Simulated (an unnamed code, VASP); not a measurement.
**Cu in VASP and in the unnamed code**

```
CELL_PARAMETERS angstrom
2.55616 0.00000 0.00000
-1.27808 2.21370 0.00000
0.00000 0.00000 8.34842
ATOMIC_POSITIONS crystal
Cu 0.00000 0.00000 0.00000
Cu 0.00000 0.00000 0.50000
Cu 0.33333 0.66667 0.25000
Cu 0.66667 0.33333 0.75000
```

Alike in both runs: task relaxation of cell and atoms; functional BLYP; k mesh 14 × 14 × 4; occupations fermi-dirac, width 0.1 eV; no spin polarisation.

|  | VASP | unnamed code |
| --- | --- | --- |
| version | VASP 6.6.1 | unnamed code |
| potentials or method | VASP PAW PBE potentials, release 64 (Cu_sv_GW) | plane waves (420 eV) with PAW, scalar-relativistic |
| plane-wave cutoff (eV) | 820 | 420 |
| valence electrons in the cell | 76 | 76 |

The unnamed code gave:

| Property | Result |
| --- | --- |
| relaxed volume (Å³/atom) | 12.71 |
| relaxed length of the cell vector where the two differ most in proportion (Å) | 2.620 |

Estimate VASP's values.

relaxed volume (Å³/atom): 12.50; relaxed length of the cell vector where the two differ most in proportion (Å): 2.605.

VASP's potentials were made for PBE, not for BLYP.

How long it took:

- unnamed code: 25 s of wall time on 2 threads of an Arm Neoverse V2.

Each time is that of a single run on a shared host, so it is rough. The unnamed code's time covers its whole relaxation, of 7 steps. The unnamed code was a development build. These times show the scale of the cost.
